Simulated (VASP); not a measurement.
Input of a VASP 6.6.1 run:

Contents of POSCAR:

```
HfN
1.0
    0.0000000000      2.2590000000      2.2590000000
    2.2590000000      0.0000000000      2.2590000000
    2.2590000000      2.2590000000      0.0000000000
Hf N
1 1
Direct
    0.0000000000      0.0000000000      0.0000000000
    0.4530473585      0.5000000000      0.5000000000
```

INCAR.step1

```
PREC = Accurate
ENCUT = 520
ISMEAR = 0
SIGMA = 0.15
LREAL = F
LASPH = T
NELM = 80
NBANDS = 14
GGA = PE
ALGO = Normal
EDIFF = 1E-4
LWAVE = T
LCHARG = F
```

INCAR.step2

```
PREC = Accurate
ENCUT = 520
EDIFF = 1E-6
ISMEAR = 0
SIGMA = 0.15
LREAL = F
LASPH = T
NELM = 80
ALGO = Normal
ISIF = 2
LWAVE = F
LCHARG = F
METAGGA = R2SCAN
LMIXTAU = T
NBANDS = 14
ISTART = 1
```

Contents of KPOINTS:

```
regular mesh
0
Gamma
  18 18 18
```

Potentials or basis: VASP PAW PBE potentials, release 64 (Hf_pv, N).

Launch:

```sh
$ cat potpaw_PBE.64/Hf_pv/POTCAR potpaw_PBE.64/N/POTCAR > POTCAR
$ cp INCAR.step1 INCAR
$ mpirun -np 1 vasp_std > vasp.out
$ cp INCAR.step2 INCAR
$ mpirun -np 1 vasp_std > vasp.out
```

Problem. Predict the largest force.

Solution. 1.732 eV/Å.

Problem. Predict the band gap on the k mesh.

Solution. Zero (an odd number of electrons rules out a gap without spin polarisation).

Problem. Estimate the pressure.

Solution. 1.8 GPa.

Forces in eV/Å, atoms in the order of the input:
```
Hf   0.000 -1.225 -1.225
N    0.000  1.225  1.225
```

Caveat: the cell differs from its parent crystal (all N atoms moved +0.150 Å, as atom 2 towards its neighbour atom 2 (N) at 3.195 Å); the PAW data sets were made with another functional, which shifts forces and pressure a little; spin-orbit coupling is left out, which moves the levels of the heavy elements; an odd number of electrons without spin polarisation forces a metal; a magnetic or distorted state may lie lower.

Time and hardware: the r2SCAN single point behind this (2 atoms in its input) took 4.4 min of wall time on one MPI rank of Intel Xeon 6975P-C (Granite Rapids). The host was shared, so the time is rough.
